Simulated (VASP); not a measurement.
# SiC (P6_3mc) in VASP: notebook

Runs on SiC. Level: PBEsol. Tasks: single point, relaxation of cell and atoms.

All numbers are computed with VASP 6.6.1; they aren't measurements. Logs are shortened: lines on timing, memory, paths and dates and some standing lists are left out, and cuts for length are marked.

**1. The cell of the first run**

Symmetry: P6_3mc, No. 186, hexagonal system. Conventional cell: a = 3.076 Å, b = 3.076 Å, c = 5.048 Å, α = 90.00°, β = 90.00°, γ = 120.00°. Within 2.5 Å of Si (site symmetry 3m) lie 4 C at 1.88 to 1.90 Å. Within 2.5 Å of C (site symmetry 3m) lie 4 Si at 1.88 to 1.90 Å.

**2. Single point, PBEsol**

File INCAR:

```
  ALGO = Normal
  EDIFF = 1E-7
  ENCUT = 520
  GGA = PS
  ISIF = 2
  ISMEAR = 0
  LASPH = True
  LCHARG = True
  LELF = True
  LREAL = False
  LVHAR = True
  LWAVE = False
  NBANDS = 16
  NELM = 60
  PREC = Accurate
  SIGMA = 0.02
```

File KPOINTS:

```
k-points
0
Gamma
  12 12 6
```

File POSCAR:

```
SiC
1.0
    3.0758736179      0.0000000000      0.0000000000
   -1.5379368089      2.6637846919      0.0000000000
    0.0000000000      0.0000000000      5.0478194104
Si C
2 2
Direct
    0.6666666667      0.3333333333      0.8754154897
    0.3333333333      0.6666666667      0.3754154897
    0.6666666667      0.3333333333      0.4995835103
    0.3333333333      0.6666666667     -0.0004164897
```

Potentials or basis: VASP PAW PBE potentials, release 64 (Si, C).

Run with:

```console
$ cat potpaw_PBE.64/Si/POTCAR potpaw_PBE.64/C/POTCAR > POTCAR
$ mpirun -np 1 vasp_std > vasp.out
```

OUTCAR:

```text
EDIFF = 1E-7
   ENCUT = 520
   GGA = PS
   ISIF = 2
   ISMEAR = 0
   LASPH = True
   LREAL = False
   NELM = 60
   PREC = Accurate

 ion  position               nearest neighbor table
   1  0.667  0.333  0.875-   4 1.88   4 1.88   4 1.88   3 1.90   2 3.09   2 3.09   2 3.09   2 3.09
                             2 3.09   2 3.09
   2  0.333  0.667  0.375-   3 1.88   3 1.88   3 1.88   4 1.90   1 3.09   1 3.09   1 3.09   1 3.09
                             1 3.09   1 3.09
   3  0.667  0.333  0.500-   2 1.88   2 1.88   2 1.88   1 1.90
   4  0.333  0.667  1.000-   1 1.88   1 1.88   1 1.88   2 1.90

  LATTYP: Found a hexagonal cell.
 ALAT       =     3.0758736179
 C/A-ratio  =     1.6411010456

  Lattice vectors:

 A1 = (   3.0758736179,   0.0000000000,   0.0000000000)
 A2 = (  -1.5379368089,   2.6637846919,   0.0000000000)
 A3 = (   0.0000000000,   0.0000000000,   5.0478194104)

Analysis of symmetry for initial positions (statically):
=====================================================================
 Subroutine PRICEL returns:
 Original cell was already a primitive cell.

 Routine SETGRP: Setting up the symmetry group for a
 hexagonal supercell.

 Subroutine GETGRP returns: Found 12 space group operations
 (whereof  6 operations were pure point group operations)
 out of a pool of 24 trial point group operations.

The static configuration has the point symmetry C_3v.
 The point group associated with its full space group is C_6v.

Analysis of symmetry for dynamics (positions and initial velocities):
=====================================================================
 Subroutine PRICEL returns:
 Original cell was already a primitive cell.

 Routine SETGRP: Setting up the symmetry group for a
 hexagonal supercell.

 Subroutine GETGRP returns: Found 12 space group operations
 (whereof  6 operations were pure point group operations)
 out of a pool of 24 trial point group operations.

The dynamic configuration has the point symmetry C_3v.
 The point group associated with its full space group is C_6v.

 Subroutine INISYM returns: Found 12 space group operations
 (whereof  6 operations are pure point group operations),
 and found     1 'primitive' translations

----------------------------------------------------------------------------------------

[... 91 lines left out ...]
   LNONCOLLINEAR =      F non collinear calculations
   LSORBIT =      F    spin-orbit coupling
   LASPH  =      T    aspherical Exc in radial PAW
   ENCUT  =  520.0 eV  38.22 Ry    6.18 a.u.   5.72  5.72  9.39*2*pi/ulx,y,z
   NELM   =     60;   NELMIN=  2; NELMDL= -5     # of ELM steps
   EDIFF  = 0.1E-06   stopping-criterion for ELM
   LREAL  =      F    real-space projection
   EDIFFG = 0.1E-05   stopping-criterion for IOM
   NSW    =      0    number of steps for IOM
   IBRION =     -1    ionic relax: 0-MD 1-quasi-New 2-CG
   NFREE  =      0    steps in history (QN), initial steepest desc. (CG)
   ISIF   =      2    stress and relaxation
   ISYM   =      2    0-nonsym 1-usesym 2-fastsym
   POTIM  = 0.5000    time-step for ionic-motion
   TEBEG  =    0.0;   TEEND  =   0.0 temperature during run
   PSTRESS=    0.0 pullay stress
   NELECT =      16.0000    total number of electrons
   NUPDOWN=      -1.0000    fix difference up-down
   EMIN   =  10.00;   EMAX   =-10.00  energy-range for DOS
   EFERMI =   0.00;   METHOD = LEGACY
   ISMEAR =     0;   SIGMA  =   0.02  broadening in eV -4-tet -1-fermi 0-gaus
   EFERMI_NEDOS =   21; number of points for ismear=-14 and -15
   IALGO  =     38    algorithm
   IMIX   =      4    mixing-type and parameters
     AMIX     =   0.40;   BMIX     =  1.00
     AMIX_MAG =   1.60;   BMIX_MAG =  1.00
  volume/ion in A,a.u.               =      10.34        69.78
  Fermi-wavevector in a.u.,A,eV,Ry     =   1.192864  2.254187 19.360071  1.422925
  Thomas-Fermi vector in A             =   2.328892
   LORBIT       =      0    0 simple, 1 ext, 2 COOP (PROOUT), +10 PAW based schemes
   GGA     = PS    functional components
   LHFCALC =     F    Hartree Fock is set to
   AEXX    =    0.0000 exact exchange contribution
   IVDW    =     0    specifies the selected vdW correction
   LEPSILON=     F    determine dielectric tensor
   LRPA    =     F    only Hartree local field effects (RPA)
 non-spin polarized calculation
 Gauss-broadening in eV      SIGMA  =   0.02
  energy-cutoff  :      520.00
  volume of cell :       41.36
 maximum number of plane-waves:      1132
 NGX is ok and might be reduce to    24
   NGX = 11   NGY = 11   NGZ = 19

 number of electron      16.0000000 magnetization

 Free energy of the ion-electron system (eV)
  ---------------------------------------------------
  ext. energy  EPLUGINS =         0.00000000
  ---------------------------------------------------
  free energy    TOTEN  =       -31.82219610 eV

  energy without entropy =      -31.82219610  energy(sigma->0) =      -31.82219610

 E-fermi :   8.3667     XC(G=0): -11.4997

 val. band max:        8.2095777668   @ k =   0.0000   0.0000   0.0000
 cond. band min:      10.3239525681   @ k =   0.3333   0.3333   0.0000
 fundamental gap:      2.1143748012
 Fermi energy:         8.3666828543

 k-point     1 :       0.0000    0.0000    0.0000
  band No.  band energies     occupation
      1      -7.3810      2.00000
      2      -3.7765      2.00000
      3      -0.5534      2.00000
      4       6.8874      2.00000
      5       6.8874      2.00000
      6       8.0972      2.00000
[... 433 lines left out ...]
      3       0.8529      2.00000
      4       2.5128      2.00000
      5       3.4152      2.00000
      6       5.3399      2.00000
[... 8 lines left out ...]
     15      19.4441      0.00000
     16      20.1918      0.00000

 [... further k-points ...]
[... 5 lines left out ...]
  --------------------------------------------------------------------------------------
  -------------------------------------------------------------------------------------
  Total        0.0964792      0.0964792      0.0880883      0.0000000      0.0000000     -0.0000000
  in kB        3.7374289      3.7374289      3.4123813      0.0000000      0.0000000     -0.0000000
  external PRESSURE =       3.6290797 kB  Pullay stress =       0.0000000 kB

 VOLUME and BASIS-vectors are now :
 -----------------------------------------------------------------------------
  energy-cutoff  :      520.00
  volume of cell :       41.36
      direct lattice vectors                 reciprocal lattice vectors
     3.075873618  0.000000000  0.000000000     0.325110887  0.187702858  0.000000000
    -1.537936809  2.663784692  0.000000000     0.000000000  0.375405716  0.000000000
     0.000000000  0.000000000  5.047819410     0.000000000  0.000000000  0.198105344

 POSITION                                       TOTAL-FORCE (eV/Angst)
 -----------------------------------------------------------------------------------
      1.53794      0.88793      4.41894        -0.000000      0.000000     -0.002643
     -0.00000      1.77586      1.89503        -0.000000     -0.000000     -0.002643
      1.53794      0.88793      2.52181         0.000000      0.000000      0.002643
     -0.00000      1.77586      5.04572         0.000000      0.000000      0.002643
 -----------------------------------------------------------------------------------
    total drift:                                0.000000      0.000000      0.000213

  FREE ENERGIE OF THE ION-ELECTRON SYSTEM (eV)
  ---------------------------------------------------
  free  energy   TOTEN  =       -31.8221960965 eV

  energy  without entropy=      -31.8221960965  energy(sigma->0) =      -31.82219610
```

OSZICAR:

```text
N       E                     dE             d eps       ncg     rms          rms(c)
DAV:   1     0.245786336531E+02    0.24579E+02   -0.71042E+03  2432   0.893E+02
DAV:   2    -0.329212548234E+02   -0.57500E+02   -0.51483E+02  3544   0.158E+02
DAV:   3    -0.354149451863E+02   -0.24937E+01   -0.24800E+01  3144   0.300E+01
DAV:   4    -0.354327962404E+02   -0.17851E-01   -0.17848E-01  3056   0.313E+00
DAV:   5    -0.354329668367E+02   -0.17060E-03   -0.17059E-03  3064   0.289E-01    0.124E+01
DAV:   6    -0.319568582990E+02    0.34761E+01   -0.59800E+00  3096   0.150E+01    0.569E+00
DAV:   7    -0.318543257097E+02    0.10253E+00   -0.10467E+00  3480   0.595E+00    0.241E+00
DAV:   8    -0.318255707996E+02    0.28755E-01   -0.54132E-02  2816   0.142E+00    0.589E-01
DAV:   9    -0.318220434608E+02    0.35273E-02   -0.69082E-03  3120   0.559E-01    0.112E-01
DAV:  10    -0.318221896508E+02   -0.14619E-03   -0.69106E-04  2944   0.155E-01    0.528E-02
DAV:  11    -0.318221958534E+02   -0.62026E-05   -0.37433E-05  3096   0.448E-02    0.112E-02
DAV:  12    -0.318221960716E+02   -0.21822E-06   -0.35756E-06  2952   0.120E-02    0.406E-03
DAV:  13    -0.318221960965E+02   -0.24921E-07   -0.68018E-07  3256   0.516E-03
   1 F= -.31822196E+02 E0= -.31822196E+02  d E =-.415668E-31
```

It used 70 s of CPU time on 1 thread of AMD EPYC 7R13 Processor (Zen 3), on a shared host.

What came out:

```yaml
Free_energy: -31.8222 eV
Pressure: 0.4 GPa
Band_gap_on_the_k_mesh: 2.11 eV, indirect (least direct gap 3.85 eV)
```

Forces on the atoms (eV/Å):
```
Si   0.000  0.000 -0.003
Si   0.000  0.000 -0.003
C    0.000  0.000  0.003
C    0.000  0.000  0.003
```

Caveat: the PAW data sets were made with another functional, which shifts forces and pressure a little.

**3. Relaxation of cell and atoms, PBEsol**

File INCAR:

```
SYSTEM = SiC
PREC = Accurate
ENCUT = 600
EDIFF = 1E-6
ISMEAR = 0
SIGMA = 0.02
LREAL = .FALSE.
LASPH = .TRUE.
NELM = 60
ALGO = Normal
ISIF = 3
LWAVE = .FALSE.
LCHARG = .FALSE.
GGA = PS
IBRION = 2
NSW = 80
EDIFFG = -0.01
```

File KPOINTS:

```
Automatic mesh
0
G
  12 12 6
  0 0 0
```

File POSCAR:

```
SiC
1.0
    3.0765310233      0.0000000000      0.0000000000
   -1.5382655116      2.6643540217      0.0000000000
    0.0000000000      0.0000000000      5.0498693296
Si C
2 2
Direct
    0.6666666667      0.3333333333      0.8754307455
    0.3333333333      0.6666666667      0.3754307455
    0.6666666667      0.3333333333      0.4995682545
    0.3333333333      0.6666666667     -0.0004317455
```

Potentials or basis: VASP PAW PBE potentials, release 64 (Si, C).

Run with:

```console
$ cat potpaw_PBE.64/Si/POTCAR potpaw_PBE.64/C/POTCAR > POTCAR
$ mpirun -np 1 vasp_std > vasp.out
```

OUTCAR:

```text
SYSTEM = SiC
   PREC = Accurate
   ENCUT = 600
   EDIFF = 1E-6
   ISMEAR = 0
   LREAL = .FALSE.
   LASPH = .TRUE.
   NELM = 60
   ISIF = 3
   GGA = PS
   IBRION = 2
   NSW = 80
   EDIFFG = -0.01

 ion  position               nearest neighbor table
   1  0.667  0.333  0.875-   4 1.88   4 1.88   4 1.88   3 1.90   2 3.09   2 3.09   2 3.09   2 3.09
                             2 3.09   2 3.09
   2  0.333  0.667  0.375-   3 1.88   3 1.88   3 1.88   4 1.90   1 3.09   1 3.09   1 3.09   1 3.09
                             1 3.09   1 3.09
   3  0.667  0.333  0.500-   2 1.88   2 1.88   2 1.88   1 1.90
   4  0.333  0.667  1.000-   1 1.88   1 1.88   1 1.88   2 1.90

  LATTYP: Found a hexagonal cell.
 ALAT       =     3.0765310233
 C/A-ratio  =     1.6414166772

  Lattice vectors:

 A1 = (   3.0765310233,   0.0000000000,   0.0000000000)
 A2 = (  -1.5382655116,   2.6643540217,   0.0000000000)
 A3 = (   0.0000000000,   0.0000000000,   5.0498693296)

Analysis of symmetry for initial positions (statically):
=====================================================================
 Subroutine PRICEL returns:
 Original cell was already a primitive cell.

 Routine SETGRP: Setting up the symmetry group for a
 hexagonal supercell.

 Subroutine GETGRP returns: Found 12 space group operations
 (whereof  6 operations were pure point group operations)
 out of a pool of 24 trial point group operations.

The static configuration has the point symmetry C_3v.
 The point group associated with its full space group is C_6v.

Analysis of symmetry for dynamics (positions and initial velocities):
=====================================================================
 Subroutine PRICEL returns:
 Original cell was already a primitive cell.

 Routine SETGRP: Setting up the symmetry group for a
 hexagonal supercell.

 Subroutine GETGRP returns: Found 12 space group operations
 (whereof  6 operations were pure point group operations)
 out of a pool of 24 trial point group operations.

[... 133 lines left out ...]
   IVDW    =     0    specifies the selected vdW correction
   LEPSILON=     F    determine dielectric tensor
   LRPA    =     F    only Hartree local field effects (RPA)
 conjugate gradient relaxation of ions
 non-spin polarized calculation
 Gauss-broadening in eV      SIGMA  =   0.02
  energy-cutoff  :      600.00
  volume of cell :       41.39
 maximum number of plane-waves:      1404
 NGX is ok and might be reduce to    28
   NGX = 13   NGY = 13   NGZ = 21

 number of electron      16.0000001 magnetization

 Free energy of the ion-electron system (eV)
  ---------------------------------------------------
  ext. energy  EPLUGINS =         0.00000000
  ---------------------------------------------------
  free energy    TOTEN  =       -31.82452945 eV

  energy without entropy =      -31.82452945  energy(sigma->0) =      -31.82452945

 E-fermi :   8.2895     XC(G=0): -11.4962

 val. band max:        8.1992602551   @ k =   0.0000   0.0000   0.0000
 cond. band min:      10.3160092623   @ k =   0.3333   0.3333   0.0000
 fundamental gap:      2.1167490072
 Fermi energy:         8.2895149624

 k-point     1 :       0.0000    0.0000    0.0000
  band No.  band energies     occupation
      1      -7.3843      2.00000
      2      -3.7849      2.00000
      3      -0.5583      2.00000
      4       6.8786      2.00000
      5       6.8786      2.00000
      6       8.0873      2.00000
      7       8.1993      2.00000
      8       8.1993      2.00000
      9      12.9372      0.00000
     10      14.3401      0.00000
     11      14.7916      0.00000
     12      14.7916      0.00000
[... 331 lines left out ...]
 k-point    24 :       0.3333    0.0000    0.1667
  band No.  band energies     occupation
      1      -5.3981      2.00000
      2      -2.8160      2.00000
      3       0.8460      2.00000
      4       2.5061      2.00000
      5       3.4058      2.00000
      6       5.3321      2.00000
      7       6.5803      2.00000
      8       7.0902      2.00000
      9      11.4730      0.00000
     10      12.5758      0.00000
     11      14.9473      0.00000
     12      15.9583      0.00000

 [... further k-points ...]
[... 5 lines left out ...]
  --------------------------------------------------------------------------------------
  -------------------------------------------------------------------------------------
  Total        0.0253649      0.0253649     -0.0141530      0.0000000      0.0000000      0.0000000
  in kB        0.9817724      0.9817724     -0.5478039      0.0000000      0.0000000      0.0000000
  external PRESSURE =       0.4719136 kB  Pullay stress =       0.0000000 kB

 VOLUME and BASIS-vectors are now :
 -----------------------------------------------------------------------------
  energy-cutoff  :      600.00
  volume of cell :       41.39
      direct lattice vectors                 reciprocal lattice vectors
     3.076531023  0.000000000  0.000000000     0.325041416  0.187662749  0.000000000
    -1.538265512  2.664354022  0.000000000     0.000000000  0.375325498  0.000000000
     0.000000000  0.000000000  5.049869330     0.000000000  0.000000000  0.198024926

 POSITION                                       TOTAL-FORCE (eV/Angst)
 -----------------------------------------------------------------------------------
      1.53827      0.88812      4.42081        -0.000000      0.000000     -0.006991
     -0.00000      1.77624      1.89588         0.000000     -0.000000     -0.006991
      1.53827      0.88812      2.52275         0.000000     -0.000000      0.006991
     -0.00000      1.77624      5.04769         0.000000     -0.000000      0.006991
 -----------------------------------------------------------------------------------
    total drift:                                0.000000     -0.000000      0.000091

  FREE ENERGIE OF THE ION-ELECTRON SYSTEM (eV)
  ---------------------------------------------------
  free  energy   TOTEN  =       -31.8245294526 eV

  energy  without entropy=      -31.8245294526  energy(sigma->0) =      -31.82452945

 reached required accuracy - stopping structural energy minimisation
```

OSZICAR:

```text
N       E                     dE             d eps       ncg     rms          rms(c)
DAV:   1     0.395353791836E+02    0.39535E+02   -0.81356E+03  1824   0.134E+03
DAV:   2    -0.322667834078E+02   -0.71802E+02   -0.66214E+02  2648   0.201E+02
DAV:   3    -0.353931341565E+02   -0.31264E+01   -0.31094E+01  2392   0.420E+01
DAV:   4    -0.354286120200E+02   -0.35478E-01   -0.35446E-01  2280   0.520E+00
DAV:   5    -0.354292150514E+02   -0.60303E-03   -0.60291E-03  2340   0.654E-01    0.124E+01
DAV:   6    -0.319806323240E+02    0.34486E+01   -0.99216E+00  2232   0.200E+01    0.562E+00
DAV:   7    -0.318539765459E+02    0.12666E+00   -0.87381E-01  2324   0.621E+00    0.238E+00
DAV:   8    -0.318265415395E+02    0.27435E-01   -0.50338E-02  2120   0.163E+00    0.506E-01
DAV:   9    -0.318244227769E+02    0.21188E-02   -0.58176E-03  2280   0.561E-01    0.128E-01
DAV:  10    -0.318245298305E+02   -0.10705E-03   -0.42848E-04  2148   0.155E-01    0.507E-02
DAV:  11    -0.318245290755E+02    0.75505E-06   -0.43757E-05  2260   0.542E-02    0.108E-02
DAV:  12    -0.318245294526E+02   -0.37712E-06   -0.19467E-06  1664   0.110E-02
   1 F= -.31824529E+02 E0= -.31824529E+02  d E =-.318245E+02
```

It used 85 s of CPU time on 1 thread of AMD EPYC 7R13 Processor (Zen 3) (shared host).

What came out:

```yaml
Free_energy: -31.8245 eV
Pressure_after_relaxing: 0.0 GPa
Largest_force_after_relaxing: 0.007 eV/Å
Band_gap_on_the_k_mesh: 2.12 eV, indirect (least direct gap 3.85 eV)
```

Forces on the atoms (eV/Å):
```
Si   0.000  0.000 -0.007
Si   0.000  0.000 -0.007
C    0.000  0.000  0.007
C    0.000  0.000  0.007
```

Final structure:
```yaml
crystal:
  lattice:
    - [3.07653, 0.00000, 0.00000]
    - [-1.53827, 2.66435, 0.00000]
    - [0.00000, 0.00000, 5.04987]
  atoms:
    - { symbol: Si, position: [0.66667, 0.33333, 0.87543] }
    - { symbol: Si, position: [0.33333, 0.66667, 0.37543] }
    - { symbol: C, position: [0.66667, 0.33333, 0.49957] }
    - { symbol: C, position: [0.33333, 0.66667, 0.99957] }
```

Caveat: the relaxation stopped at its first step, so nothing moved; the PAW data sets were made with another functional, which shifts forces and pressure a little. A k mesh can miss the band edges.
